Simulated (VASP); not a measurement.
Wanted: the native input for a VASP 6.6.1 run.

```
Task                   : single point
Functional             : PBE
Potentials or basis    : VASP PAW PBE potentials, release 64 (Li_sv, H)
Cutoff                 : 520 eV
k mesh                 : 3 × 3 × 3
Occupations            : gaussian, width 0.1 eV
Spin                   : no spin polarisation
Dipole correction      : no
Further INCAR settings : LREAL = Auto; ALGO = Normal; EDIFF = 1e-07; NBANDS = 38
```

The structure of Li16H (a cell with a defect) lies in POSCAR:

```
Li16H
1.0
    6.9800000000      0.0000000000      0.0000000000
    0.0000000000      6.9800000000      0.0000000000
    0.0000000000      0.0000000000      6.9800000000
Li H
16 1
Direct
    0.0321373926      0.0175408309      0.0002318052
    0.4584965616      0.0196366762      0.0002287966
    0.0019171920      0.4931560172      0.0001670487
   -0.0123008596     -0.0104891117      0.5001673352
    0.2440431232      0.2527141834      0.2676922636
    0.4871815186      0.4896181948      0.0001749284
    0.5022077364     -0.0078361032      0.5001663324
    0.7462204871      0.2420028653      0.2483457020
   -0.0277189112      0.5065391117      0.5002422636
    0.2461595989      0.7386904011      0.2645787966
    0.2440346705      0.2526193410      0.7327074499
    0.5174514327      0.5039630372      0.5002378223
    0.7432075931      0.7613926934      0.2280392550
    0.7462085960      0.2419098854      0.7520388252
    0.2461530086      0.7387697708      0.7358322350
    0.7432266476      0.7614471347      0.7723438395
    0.2467833811      0.1992104585      0.0002061605
```

The input as run:

INCAR

```
PREC     = Accurate       # precision mode
ENCUT    = 520            # plane-wave cutoff, eV
EDIFF    = 1E-7           # SCF threshold, eV
ISMEAR   = 0              # smearing method
SIGMA    = 0.1            # smearing width, eV
LREAL    = Auto         
LASPH    = True           # aspherical terms in the spheres
NELM     = 100            # most SCF steps
ALGO     = Normal         # electronic algorithm
ISIF     = 2              # what is computed and relaxed
LWAVE    = False          # write WAVECAR
LCHARG   = False          # write CHGCAR
GGA      = PE             # functional
NBANDS   = 38             # bands
```

KPOINTS

```
regular mesh
0
Gamma
  3 3 3
```

Potentials or basis: VASP PAW PBE potentials, release 64 (Li_sv, H).

The run is started by

```console
$ cat potpaw_PBE.64/Li_sv/POTCAR potpaw_PBE.64/H/POTCAR > POTCAR
$ mpirun -np 1 vasp_std > vasp.out
```

It gave:

```json
{
 "Largest force": "0.035 eV/Å"
}
```

It took 8 min on 1 thread of Oxide Virtual Turin-like Processor (shared host), peak memory 0.37 GiB.
